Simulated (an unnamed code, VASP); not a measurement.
## TiTe2 in VASP and in the unnamed code

INCAR

```
SYSTEM = TiTe2
ALGO = Normal
EDIFF = 1E-6
EDIFFG = -0.04
ENCUT = 600
GGA = PE
IBRION = 2
ISIF = 3
ISMEAR = 0
LASPH = .TRUE.
LCHARG = .FALSE.
LREAL = .FALSE.
LWAVE = .FALSE.
NELM = 60
NSW = 90
PREC = Accurate
SIGMA = 0.1
```

File KPOINTS:

```
k-points
0
G
  3 3 4
  0 0 0
```

File POSCAR:

```
TiTe2
1.0
    6.2159708800      0.0000000000      0.0000000000
   -3.1079854400      5.3831886900      0.0000000000
    0.0000000000      0.0000000000      5.4706569800
Ti Te
2 4
Direct
    0.3333333300      0.6666666700      0.2500000000
    0.6666666700      0.3333333300      0.7500000000
    0.0000000000      0.0000000000      0.0000000000
    0.0000000000      0.0000000000      0.5000000000
    0.3333333300      0.6666666700      0.7500000000
    0.6666666700      0.3333333300      0.2500000000
```

Input for the unnamed code:

```yaml
crystal:
  lattice:
    - [6.21597088, 0.0, 0.0]
    - [-3.10798544, 5.38318869, 0.0]
    - [0.0, 0.0, 5.47065698]
  atoms:
    - { symbol: Ti, position: [0.33333333, 0.66666667, 0.25] }
    - { symbol: Ti, position: [0.66666667, 0.33333333, 0.75] }
    - { symbol: Te, position: [0.0, 0.0, 0.0] }
    - { symbol: Te, position: [0.0, 0.0, 0.5] }
    - { symbol: Te, position: [0.33333333, 0.66666667, 0.75] }
    - { symbol: Te, position: [0.66666667, 0.33333333, 0.25] }
basis:
  ecutwfc: 420
kpoints:
  mp_grid: { grid: [3, 3, 4] }
hamiltonian:
  xc: pbe
scf:
  occupations: { method: gaussian, width: 0.1 }
  lower_state_search: "off"
output:
  forces: true
  stress: true
  eigenvalues: true
relax:
  adjacent_minimum: "off"
  f_tol: 0.04
  max_steps: 70
  cell: { stress_tol: 0.4 }
```

Alike in both runs: task relaxation of cell and atoms; functional PBE; k mesh 3 × 3 × 4; occupations gaussian, width 0.1 eV; no spin polarisation.

|  | VASP | unnamed code |
| --- | --- | --- |
| version | VASP 6.6.1 | unnamed code |
| potentials or method | VASP PAW PBE potentials, release 64 (Ti_sv, Te) | scalar-relativistic, plane waves, PAW |
| plane-wave cutoff (eV) | 600 | 420 |
| valence electrons in the cell | 48 | 88 |

```csv
,VASP,unnamed code,unnamed code less VASP
"gap on the k mesh at the Fermi level, each at its own relaxed structure (eV)",none,none,-
relaxed volume (Å³/atom),23.95,23.92,-0.032
relaxed length of the cell vector where the two differ most in proportion (Å),5.967,5.944,-0.0234
```

A gap of «none» marks a metal or a gap that the smearing closes. VASP's potentials hold 48 valence electrons a cell and the unnamed code's 88, so a difference there can come from the potentials and not from the codes.

The k mesh is coarse, so the values compare programs but aren't converged. Neither program's run includes spin-orbit coupling. Noted on VASP's run: the volume moved by over 15 %.

Run times:

- unnamed code: 26 s of wall time on 1 thread of an Intel Xeon 6975P-C (Granite Rapids), started by `dft run input.yaml --threads 1 --pin off --max-ram 2560MiB --backend cpu --events-out ev --progress --plain --runs-dir out`.

Each run was timed once on a shared host, so it is rough. The unnamed code's time covers its whole relaxation, of 7 steps. The unnamed code was a development build.
